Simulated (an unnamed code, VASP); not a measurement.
Two plane-wave programs on Ge

```
Ge
1.0
     1.43906   -2.67853    0.00000
     1.43906    2.67853    0.00000
     0.00000    0.00000    2.77918
Ge
1
Direct
  0.50000 0.50000 0.00000
```

Change from the starting cell: strain +0.030 along x and y, +0.030 along z, atoms carried along.

Alike in both runs: task single point; functional r2SCAN; k mesh 20 × 20 × 18; occupations gaussian, width 0.15 eV; no spin polarisation.

|  | VASP | unnamed code |
| --- | --- | --- |
| version | VASP 6.6.1 | unnamed code |
| potentials or method | VASP PAW PBE potentials, release 64 (Ge_d) | scalar-relativistic, plane waves, PAW |
| plane-wave cutoff (eV) | 520 | 500 |
| valence electrons in the cell | 14 | 14 |

```tsv
	VASP	unnamed code	unnamed code less VASP
gap on the k mesh at the Fermi level (eV)	none	none	-
pressure (GPa)	-7.6	-7.5	+0.14
traceless stress, the component that is largest in VASP (GPa)	0.39	0.41	+0.027
```

VASP's potentials were made for PBE, not for r2SCAN. A gap of «none» marks a metal or a gap that the smearing closes.

Cost of the runs:

|  | VASP | unnamed code |
| --- | --- | --- |
| wall time | not given | 13 s |
| run on | 1 core | 1 thread |
| processor | virtual AMD Turin | Intel Xeon 6975P-C (Granite Rapids) |
| launch command | `mpirun -np 1 vasp_std > vasp.out` | `dft run input.yaml --threads 1 --pin off --max-ram 2560MiB --backend cpu --events-out ev --progress --plain --runs-dir out` |

Each time is that of a single run on a host shared with other jobs, which can slow it. A time includes anything else that the run computed. The unnamed code was a development build.
